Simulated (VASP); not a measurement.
Set up this calculation in VASP 6.6.1, as the native input.

* Task: single point
* Functional: LDA
* Potentials or basis: VASP PAW LDA potentials, release 64 (K_sv, Br)
* Cutoff: 500 eV
* k mesh: 6 × 6 × 6
* Occupations: gaussian, width 0.01 eV
* Spin: no spin polarisation
* Dipole correction: no
* Further INCAR settings: ALGO = Normal; EDIFF = 1e-06; NBANDS = 15

The structure of KBr lies in POSCAR:

```
KBr
1.0
    0.0000000000      3.1875533123      3.1875533123
    3.1875533123      0.0000000000      3.1875533123
    3.1875533123      3.1875533123      0.0000000000
K Br
1 1
Direct
    0.0000000000      0.0000000000      0.0000000000
    0.5000000000      0.5000000000      0.5000000000
```

These files were run (other wordings do the same):

INCAR

```
SYSTEM = KBr
PREC     = Accurate       ! precision mode
ENCUT    = 500            ! plane-wave cutoff, eV
EDIFF    = 1E-6           ! SCF threshold, eV
ISMEAR   = 0              ! smearing method
SIGMA    = 0.01           ! smearing width, eV
LREAL    = .False.        ! projectors in reciprocal space
LASPH    = .True.         ! aspherical terms in the spheres
NELM     = 120            ! most SCF steps
ALGO     = Normal         ! electronic algorithm
ISIF     = 2              ! what is computed and relaxed
LWAVE    = .False.        ! write WAVECAR
LCHARG   = .False.        ! write CHGCAR
GGA      = CA             ! functional
NBANDS   = 15             ! bands
GGA_COMPAT= .False.
```

KPOINTS

```
regular mesh
0
Gamma
  6 6 6
  0 0 0
```

Potentials or basis: VASP PAW LDA potentials, release 64 (K_sv, Br).

The run is started by

```bash
$ cat potpaw_LDA.64/K_sv/POTCAR potpaw_LDA.64/Br/POTCAR > POTCAR
$ mpirun -np 1 vasp_std > vasp.out
```

It gave:

The pressure is 0.1 GPa and the band gap on the k mesh is 4.32 eV.

It took 20 s on 1 thread of Intel Xeon 8481C (shared host), peak memory 0.17 GiB.
